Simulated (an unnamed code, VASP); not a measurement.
## One calculation of Al3CoRu2, two programs

```
Al Co Ru
1.0
     4.18544    0.00000    0.00000
    -2.09272    3.62470    0.00000
     0.00000    0.00000    5.13063
Al Co Ru
3 1 2
Direct
  0.66667 0.33333 0.83644
  0.33333 0.66667 0.16356
  0.00000 0.00000 0.50000
  0.00000 0.00000 0.00000
  0.66667 0.33333 0.32851
  0.33333 0.66667 0.67149
```

Alike in both runs: functional PBE; k mesh 12 × 12 × 8; occupations gaussian, width 0.1 eV; no spin polarisation.

The unnamed code relaxed the structure, and its values are those at the end. VASP's run is a single point on that final structure, the one shown.

|  | VASP | unnamed code |
| --- | --- | --- |
| version | VASP 6.6.1 | unnamed code |
| potentials or method | VASP PAW PBE potentials, release 64 (Al, Co, Ru_pv) | scalar-relativistic, plane waves, PAW |
| plane-wave cutoff (eV) | 520 | 420 |
| valence electrons in the cell | 46 | 58 |

```csv
,VASP,unnamed code,unnamed code less VASP
gap on the k mesh at the Fermi level (eV),none,none,-
pressure (GPa),0.7,0.0,-0.68
```

A gap of «none» marks a metal or a gap that the smearing closes. The functional is the same, so the differences come from potentials, cutoffs and numerics. VASP's potentials hold 46 valence electrons a cell and the unnamed code's 58, so a difference there can come from the potentials and not from the codes.

Cost of the runs:

- unnamed code: 27 s of wall time on 1 thread of an AMD EPYC 9R45 (Zen 5), started by `dft run input.yaml --threads 1 --pin off --max-ram 2560MiB --backend cpu --events-out ev --progress --plain --runs-dir out`.

Each time is that of a single run on a shared host, so it is rough. The unnamed code's time covers its whole relaxation, of 4 steps. The unnamed code was a development build. These times show the scale of the cost.
